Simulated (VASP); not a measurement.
Sn2TeSe, 8 atoms in the cell. Symmetry: P4/mmm, No. 123, tetragonal system. Conventional cell: a = 4.382 Å, b = 4.382 Å, c = 6.209 Å, α = 90.00°, β = 90.00°, γ = 90.00°. Within 4.1 Å of Sn (site symmetry 4/mmm) lie 4 Te at 3.10 Å and 2 Se at 3.10 Å. Sn (site symmetry 4/mmm) has 4 Se at 3.10 Å and 2 Te at 3.10 Å within 4.1 Å. Within 4.1 Å of Se (site symmetry 4/mmm) lie 6 Sn at 3.10 Å. Te (site symmetry 4/mmm) has 6 Sn at 3.10 Å within 4.1 Å. 

| Quantity | Value |
| --- | --- |
| Program | VASP 6.6.1 |
| Task | single point |
| Functional | r2SCAN |
| Potentials or basis | VASP PAW PBE potentials, release 64 (Sn_d, Se, Te) |
| Cutoff | 550 eV |
| k mesh | 4 × 4 × 4 |
| Occupations | methfessel-paxton, width 0.01 eV |
| Spin | no spin polarisation |
| Dipole correction | no |
| Further INCAR settings | ALGO = Normal; EDIFF = 1e-06; NBANDS = 50 |

Potentials or basis: VASP PAW PBE potentials, release 64 (Sn_d, Se, Te).

Command:

```sh
$ cat potpaw_PBE.64/Sn_d/POTCAR potpaw_PBE.64/Se/POTCAR potpaw_PBE.64/Te/POTCAR > POTCAR
$ cp INCAR.step1 INCAR
$ mpirun -np 1 vasp_std > vasp.out
$ cp INCAR.step2 INCAR
$ mpirun -np 1 vasp_std > vasp.out
```

Hardware: 1 thread of Oxide Virtual Turin-like Processor, with other jobs on the host.

Estimate the wall time of this run.

Run time: 15 min on 1 thread of Oxide Virtual Turin-like Processor (shared host), peak memory 0.46 GiB. Counts: k points 18.
